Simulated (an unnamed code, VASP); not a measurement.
**Two plane-wave programs on Au**

INCAR

```
PREC     = Accurate       # precision mode
ENCUT    = 600            # plane-wave cutoff, eV
EDIFF    = 1E-6           # SCF threshold, eV
ISMEAR   = 0              # smearing method
SIGMA    = 0.1            # smearing width, eV
LREAL    = F              # projectors in reciprocal space
LASPH    = T              # aspherical terms in the spheres
NELM     = 100            # most SCF steps
ALGO     = Normal         # electronic algorithm
ISIF     = 3              # what is computed and relaxed
LWAVE    = F              # write WAVECAR
LCHARG   = F              # write CHGCAR
GGA      = PS             # functional
IBRION   = 2              # ionic algorithm
NSW      = 80             # ionic steps
EDIFFG   = -0.05          # ionic threshold
```

The input KPOINTS:

```
regular mesh
0
Gamma
  10 10 10
```

The input POSCAR:

```
Au
1.0
   -1.4744715401      1.4744715401      1.3876571783
    1.4744715401     -1.4744715401      1.3876571783
    1.4744715401      1.4744715401     -1.3876571783
Au
1
Direct
    0.0000000000      0.0000000000      0.0000000000
```

Input for the unnamed code:

```yaml
crystal:
  lattice:
    - [-1.4744715401, 1.4744715401, 1.3876571783]
    - [1.4744715401, -1.4744715401, 1.3876571783]
    - [1.4744715401, 1.4744715401, -1.3876571783]
  atoms:
    - { symbol: Au, position: [0.0, 0.0, 0.0] }
basis:
  ecutwfc: 420
kpoints:
  mp_grid: { grid: [10, 10, 10] }
hamiltonian:
  xc: pbesol
scf:
  occupations: { method: gaussian, width: 0.1 }
output:
  forces: true
  stress: true
  eigenvalues: true
relax:
  adjacent_minimum: "off"
  f_tol: 0.05
  max_steps: 60
  cell: { stress_tol: 0.5 }
```

Alike in both runs: task relaxation of cell and atoms; functional PBEsol; k mesh 10 × 10 × 10; occupations gaussian, width 0.1 eV; no spin polarisation.

|  | VASP | unnamed code |
| --- | --- | --- |
| version | VASP 6.6.1 | unnamed code |
| potentials or method | VASP PAW PBE potentials, release 64 (Au), cutoff 600 eV | scalar-relativistic, plane waves, PAW |
| valence electrons in the cell | 11 | 19 |

```tsv
	VASP	unnamed code	unnamed code less VASP
gap on the k mesh at the Fermi level, each at its own relaxed structure (eV)	none	none	-
relaxed volume (Å³/atom)	17.03	17.07	+0.035
relaxed length of the cell vector where the two differ most in proportion (Å)	2.816	2.818	+0.0020
```

VASP's potentials were made for PBE, not for PBEsol. A gap of «none» marks a metal or a gap that the smearing closes. VASP's potentials hold 11 valence electrons a cell and the unnamed code's 19, so a difference there can come from the potentials and not from the codes.

Neither program's run includes spin-orbit coupling. Noted on VASP's run: the volume moved by over 15 %.

Cost of the runs:

|  | unnamed code | VASP |
| --- | --- | --- |
| wall time | 7.5 s | not given |
| run on | 1 thread | 1 core |
| processor | Intel Xeon 6975P-C (Granite Rapids) | Intel Xeon 8259CL |
| launch command | `dft run input.yaml --threads 1 --pin off --max-ram 2560MiB --backend cpu --events-out ev --progress --plain --runs-dir out` | `mpirun -np 1 vasp_std > vasp.out` |

Each time is that of a single run on a shared host, so it is rough. The unnamed code's time covers its whole relaxation, of 11 steps. The unnamed code was a development build.
